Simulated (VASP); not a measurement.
# Mg (R-3m) in VASP: further runs

The runs below take Mg through single point, with LDA.

Everything below comes from runs of VASP 6.6.1. Logs are shortened: lines on timing, memory, paths and dates and some standing lists are left out, and cuts for length are marked.

## Step 1: The cell of the first run

It takes space group R-3m (No. 166, trigonal). Conventional cell: a = 3.142 Å, b = 3.142 Å, c = 7.930 Å, α = 90.00°, β = 90.00°, γ = 120.00°. Mg (site symmetry -3m) has 12 Mg at 3.14 to 3.21 Å within 4.1 Å.

## Step 2: Single point, LDA (equal xy, yz and zx shear strains of +2 %)

Input file INCAR:

```
PREC = Accurate
ENCUT = 520
EDIFF = 1E-7
ISMEAR = -1
SIGMA = 0.03
LREAL = F
LASPH = T
NELM = 60
ALGO = Normal
ISIF = 2
LWAVE = F
LCHARG = F
GGA = CA
NBANDS = 7
```

Input file KPOINTS:

```
Automatic mesh
0
Gamma
  16 16 16
```

Input file POSCAR:

```
Mg
1.0
    0.0448851200      2.2666985600      2.2666985600
    2.2666985600      0.0448851200      2.2666985600
    2.2666985600      2.2666985600      0.0448851200
Mg
1
Direct
    0.0000000000      0.0000000000      0.0000000000
```

Potentials or basis: VASP PAW LDA potentials, release 64 (Mg).

Command:

```bash
cat potpaw_LDA.64/Mg/POTCAR > POTCAR
mpirun -np 1 vasp_std > vasp.out
```

OUTCAR:

```text
PREC = Accurate
   ENCUT = 520
   EDIFF = 1E-7
   ISMEAR = -1
   LREAL = F
   LASPH = T
   NELM = 60
   ISIF = 2
   GGA = CA

 ion  position               nearest neighbor table
   1  0.000  0.000  0.000-

  LATTYP: Found a trigonal (rhomboedric) cell.
 ALAT       =     3.2059100733
 COS(alpha) =     0.5197000882

  Lattice vectors:

 A1 = (   0.0448851200,   2.2666985600,   2.2666985600)
 A2 = (   2.2666985600,   0.0448851200,   2.2666985600)
 A3 = (   2.2666985600,   2.2666985600,   0.0448851200)

Analysis of symmetry for initial positions (statically):
=====================================================================
 Subroutine PRICEL returns:
 Original cell was already a primitive cell.

 Routine SETGRP: Setting up the symmetry group for a
 trigonal (rhombohedral) supercell.

 Subroutine GETGRP returns: Found 12 space group operations
 (whereof 12 operations were pure point group operations)
 out of a pool of 12 trial point group operations.

The static configuration has the point symmetry D_3d.

Analysis of symmetry for dynamics (positions and initial velocities):
=====================================================================
 Subroutine PRICEL returns:
 Original cell was already a primitive cell.

 Routine SETGRP: Setting up the symmetry group for a
 trigonal (rhombohedral) supercell.

 Subroutine GETGRP returns: Found 12 space group operations
 (whereof 12 operations were pure point group operations)
 out of a pool of 12 trial point group operations.

The dynamic configuration has the point symmetry D_3d.

 Subroutine INISYM returns: Found 12 space group operations
 (whereof 12 operations are pure point group operations),
 and found     1 'primitive' translations

----------------------------------------------------------------------------------------

                                     Primitive cell

  volume of cell :      22.6005

  direct lattice vectors                    reciprocal lattice vectors
     0.044885120  2.266698560  2.266698560    -0.227247685  0.222835109  0.222835109
     2.266698560  0.044885120  2.266698560     0.222835109 -0.227247685  0.222835109
     2.266698560  2.266698560  0.044885120     0.222835109  0.222835109 -0.227247685

  length of vectors
     3.205910073  3.205910073  3.205910073     0.388526037  0.388526037  0.388526037

  position of ions in fractional coordinates (direct lattice)
     0.000000000  0.000000000  0.000000000

  ion indices of the primitive-cell ions
   primitive index   ion index
                 1           1

----------------------------------------------------------------------------------------

 KPOINTS: Automatic mesh

Automatic generation of k-mesh.
 Grid dimensions read from file:
 generate k-points for:   16   16   16

 Generating k-lattice:

  Cartesian coordinates                     Fractional coordinates (reciprocal lattice)
    -0.014202980  0.013927194  0.013927194     0.062500000 -0.000000000 -0.000000000
     0.013927194 -0.014202980  0.013927194    -0.000000000  0.062500000 -0.000000000
     0.013927194  0.013927194 -0.014202980    -0.000000000 -0.000000000  0.062500000

  Length of vectors
     0.024282877  0.024282877  0.024282877

  Shift w.r.t. Gamma in fractional coordinates (k-lattice)
     0.000000000  0.000000000  0.000000000

 Subroutine IBZKPT returns following result:
 ===========================================

 Found    417 irreducible k-points:

 Following reciprocal coordinates:
            Coordinates               Weight
  0.000000  0.000000  0.000000      1.000000
  0.062500  0.000000 -0.000000      6.000000
  0.125000  0.000000 -0.000000      6.000000
  0.187500 -0.000000 -0.000000      6.000000
  0.250000  0.000000 -0.000000      6.000000
  0.312500  0.000000  0.000000      6.000000
[... 16 lines left out ...]
 -0.125000  0.062500 -0.000000     12.000000
 -0.062500  0.062500  0.000000      6.000000
 [... further k-points ...]
   k-points           NKPTS =    417   k-points in BZ     NKDIM =    417   number of bands    NBANDS=      7
   number of dos      NEDOS =    301   number of ions     NIONS =      1
   total plane-waves  NPLWV =  13824
   dimension x,y,z NGX =    24 NGY =   24 NGZ =   24
   dimension x,y,z NGXF=    48 NGYF=   48 NGZF=   48
   ions per type =               1
   NGX,Y,Z   is equivalent  to a cutoff of  12.45, 12.45, 12.45 a.u.
   NGXF,Y,Z  is equivalent  to a cutoff of  24.89, 24.89, 24.89 a.u.
 SYSTEM =  unknown system
   PREC   = accura    normal or accurate (medium, high low for compatibility)
   ISTART =      0    job   : 0-new  1-cont  2-samecut
   ICHARG =      2    charge: 1-file 2-atom 10-const
   ISPIN  =      1    spin polarized calculation?
   LNONCOLLINEAR =      F non collinear calculations
   LSORBIT =      F    spin-orbit coupling
   LASPH  =      T    aspherical Exc in radial PAW
   ENCUT  =  520.0 eV  38.22 Ry    6.18 a.u.   5.96  5.96  5.96*2*pi/ulx,y,z
   NELM   =     60;   NELMIN=  2; NELMDL= -5     # of ELM steps
   EDIFF  = 0.1E-06   stopping-criterion for ELM
   LREAL  =      F    real-space projection
   EDIFFG = 0.1E-05   stopping-criterion for IOM
   NSW    =      0    number of steps for IOM
   IBRION =     -1    ionic relax: 0-MD 1-quasi-New 2-CG
   NFREE  =      0    steps in history (QN), initial steepest desc. (CG)
   ISIF   =      2    stress and relaxation
   ISYM   =      2    0-nonsym 1-usesym 2-fastsym
   POTIM  = 0.5000    time-step for ionic-motion
   TEBEG  =    0.0;   TEEND  =   0.0 temperature during run
   PSTRESS=    0.0 pullay stress
   NELECT =       2.0000    total number of electrons
   NUPDOWN=      -1.0000    fix difference up-down
   EMIN   =  10.00;   EMAX   =-10.00  energy-range for DOS
   EFERMI =   0.00;   METHOD = LEGACY
   ISMEAR =    -1;   SIGMA  =   0.03  broadening in eV -4-tet -1-fermi 0-gaus
   EFERMI_NEDOS =   21; number of points for ismear=-14 and -15
   IALGO  =     38    algorithm
   IMIX   =      4    mixing-type and parameters
     AMIX     =   0.40;   BMIX     =  1.00
     AMIX_MAG =   1.60;   BMIX_MAG =  1.00
  volume/ion in A,a.u.               =      22.60       152.52
  Fermi-wavevector in a.u.,A,eV,Ry     =   0.729534  1.378620  7.241292  0.532220
  Thomas-Fermi vector in A             =   1.821280
   LORBIT       =      0    0 simple, 1 ext, 2 COOP (PROOUT), +10 PAW based schemes
   GGA     = CA    functional components
   LHFCALC =     F    Hartree Fock is set to
   AEXX    =    0.0000 exact exchange contribution
   IVDW    =     0    specifies the selected vdW correction
   LEPSILON=     F    determine dielectric tensor
   LRPA    =     F    only Hartree local field effects (RPA)
 non-spin polarized calculation
  energy-cutoff  :      520.00
  volume of cell :       22.60
 maximum number of plane-waves:       621
   NGX = 11   NGY = 11   NGZ = 11

 number of electron       2.0000000 magnetization

 Free energy of the ion-electron system (eV)
  ---------------------------------------------------
  ext. energy  EPLUGINS =         0.00000000
  ---------------------------------------------------
  free energy    TOTEN  =        -1.78875388 eV

  energy without entropy =       -1.78719071  energy(sigma->0) =       -1.78797230

 E-fermi :   2.5296     XC(G=0):  -8.7302

 val. band max:        2.5276160862   @ k =  -0.4375  -0.4375   0.1250
 cond. band min:       2.5402458695   @ k =  -0.4375   0.4375   0.0000
 fundamental gap:      0.0126297832
 Fermi energy:         2.5296129568

 k-point     1 :       0.0000    0.0000    0.0000
  band No.  band energies     occupation
      1      -4.4366      2.00000
      2      14.4069      0.00000
      3      15.2035      0.00000
      4      15.2035      0.00000
      5      16.0578      0.00000
      6      17.1237      0.00000
      7      17.1237      0.00000

 k-point     2 :       0.0625    0.0000   -0.0000
  band No.  band energies     occupation
      1      -4.3477      2.00000
      2      13.6918      0.00000
      3      14.3169      0.00000
      4      14.9791      0.00000
      5      16.3489      0.00000
      6      17.2429      0.00000
      7      17.4969      0.00000

 k-point     3 :       0.1250    0.0000   -0.0000
  band No.  band energies     occupation
      1      -4.0817      2.00000
      2      11.6777      0.00000
      3      13.8742      0.00000
      4      14.5701      0.00000
      5      16.5609      0.00000
      6      17.5998      0.00000
      7      18.3465      0.00000

 k-point     4 :       0.1875   -0.0000   -0.0000
  band No.  band energies     occupation
      1      -3.6400      2.00000
      2       9.6258      0.00000
      3      13.5338      0.00000
      4      14.2054      0.00000
      5      16.3565      0.00000
      6      17.8815      0.00000
      7      18.0495      0.00000

 k-point     5 :       0.2500    0.0000   -0.0000
  band No.  band energies     occupation
      1      -3.0251      2.00000
      2       7.6626      0.00000
      3      13.3117      0.00000
      4      13.9493      0.00000
      5      16.1327      0.00000
      6      16.8474      0.00000
      7      17.0411      0.00000
[... 161 lines left out ...]
 k-point    22 :      -0.1875    0.0625    0.0000
  band No.  band energies     occupation
      1      -3.3714      2.00000
      2       8.9944      0.00000
      3      12.4459      0.00000
      4      14.6525      0.00000
      5      16.5552      0.00000
      6      16.7943      0.00000
      7      17.8183      0.00000

 k-point    23 :      -0.1250    0.0625   -0.0000
  band No.  band energies     occupation
      1      -3.8722      2.00000
      2      10.9879      0.00000
      3      12.8392      0.00000
      4      14.8691      0.00000
      5      16.6661      0.00000
      6      17.5284      0.00000
      7      17.7297      0.00000

 k-point    24 :      -0.0625    0.0625    0.0000
  band No.  band energies     occupation
      1      -4.1983      2.00000
      2      12.8440      0.00000
      3      13.4929      0.00000
      4      14.9195      0.00000
      5      16.2551      0.00000
      6      17.4506      0.00000
      7      17.9588      0.00000

 [... further k-points ...]

------------------------ aborting loop because EDIFF is reached ----------------------------------------

  FORCE on cell =-STRESS in cart. coord.  units (eV):
  Direction    XX          YY          ZZ          XY          YZ          ZX
  --------------------------------------------------------------------------------------
  -------------------------------------------------------------------------------------
  Total       -0.2283761     -0.2283761     -0.2283761     -0.0375550     -0.0375550     -0.0375550
  in kB      -16.1898727    -16.1898727    -16.1898727     -2.6623252     -2.6623252     -2.6623252
  external PRESSURE =     -16.1898727 kB  Pullay stress =       0.0000000 kB

 VOLUME and BASIS-vectors are now :
 -----------------------------------------------------------------------------
  energy-cutoff  :      520.00
  volume of cell :       22.60
      direct lattice vectors                 reciprocal lattice vectors
     0.044885120  2.266698560  2.266698560    -0.227247685  0.222835109  0.222835109
     2.266698560  0.044885120  2.266698560     0.222835109 -0.227247685  0.222835109
     2.266698560  2.266698560  0.044885120     0.222835109  0.222835109 -0.227247685

 POSITION                                       TOTAL-FORCE (eV/Angst)
 -----------------------------------------------------------------------------------
      0.00000      0.00000      0.00000         0.000000      0.000000      0.000000
 -----------------------------------------------------------------------------------
    total drift:                                0.000000     -0.000000     -0.000000

  FREE ENERGIE OF THE ION-ELECTRON SYSTEM (eV)
  ---------------------------------------------------
  free  energy   TOTEN  =        -1.7887538772 eV

  energy  without entropy=       -1.7871907140  energy(sigma->0) =       -1.78797230
```

Run time: 17 s. Hardware: 1 thread of Intel Xeon 8481C, shared host; peak memory 0.18 GiB.

Results:

```yaml
Free_energy: -1.7888 eV
Pressure: -1.6 GPa
Band_gap_on_the_k_mesh: zero (bands 1 and 2 overlap by 3.00 eV)
```

Stress tensor (GPa, compression positive):
```
-1.62 -0.27 -0.27
-0.27 -1.62 -0.27
-0.27 -0.27 -1.62
```

Levels at points of the mesh, in eV from the Fermi level:
```tsv
k point	band 1	band 2	band 3	band 4	band 5
(0.00, 0.00, 0.00)	-6.97	11.88	12.67	12.67	13.53
(0.50, 0.00, 0.00)	-1.63	-1.22	10.98	11.52	11.75
(0.50, 0.50, 0.00)	-0.20	0.81	6.15	6.68	7.27
(0.50, 0.50, 0.50)	-1.83	-1.59	11.63	11.63	12.48
```

Caveat: the cell differs from its parent crystal (equal xy, yz and zx shear strains of +2 %).

## Step 3: Single point, LDA (equal xy, yz and zx shear strains of -1 %)

Input file INCAR:

```
SYSTEM = Mg
ALGO = Normal
EDIFF = 1E-7
ENCUT = 520
GGA = CA
ISIF = 2
ISMEAR = -1
LASPH = .TRUE.
LCHARG = .FALSE.
LREAL = .FALSE.
LWAVE = .FALSE.
NBANDS = 7
NELM = 80
PREC = Accurate
SIGMA = 0.03
```

Input file KPOINTS:

```
k-points
0
G
  16 16 16
  0 0 0
```

Input file POSCAR:

```
Mg
1.0
   -0.0224425600      2.2330347200      2.2330347200
    2.2330347200     -0.0224425600      2.2330347200
    2.2330347200      2.2330347200     -0.0224425600
Mg
1
Direct
    0.0000000000      0.0000000000      0.0000000000
```

Potentials or basis: VASP PAW LDA potentials, release 64 (Mg).

Command:

```bash
cat potpaw_LDA.64/Mg/POTCAR > POTCAR
mpirun -np 1 vasp_std > vasp.out
```

Run time: 28 s. Hardware: 1 thread of Intel Xeon 8481C, shared host; peak memory 0.18 GiB.

The run converged. Its results:

| Quantity | Value |
| --- | --- |
| Free energy | -1.7898 eV |
| Pressure | -1.7 GPa |
| Band gap on the k mesh | zero (bands 1 and 2 overlap by 2.80 eV) |

Stress tensor (GPa, compression positive):
```
-1.67  0.10  0.10
 0.10 -1.67  0.10
 0.10  0.10 -1.67
```

Levels at points of the mesh, in eV from the Fermi level:
| k point | band 1 | band 2 | band 3 | band 4 | band 5 | band 6 |
| --- | --- | --- | --- | --- | --- | --- |
| (0.00, 0.00, 0.00) | -6.97 | 12.28 | 12.28 | 12.67 | 14.14 | 14.14 |
| (0.50, 0.00, 0.00) | -1.71 | -1.36 | 11.25 | 11.52 | 12.06 | 12.20 |
| (0.50, 0.50, 0.00) | -0.20 | 0.81 | 6.16 | 6.82 | 7.12 | 9.81 |
| (0.50, 0.50, 0.50) | -1.61 | -1.17 | 11.19 | 11.19 | 11.87 | 11.87 |

Caveat: the cell differs from its parent crystal (equal xy, yz and zx shear strains of -1 %).
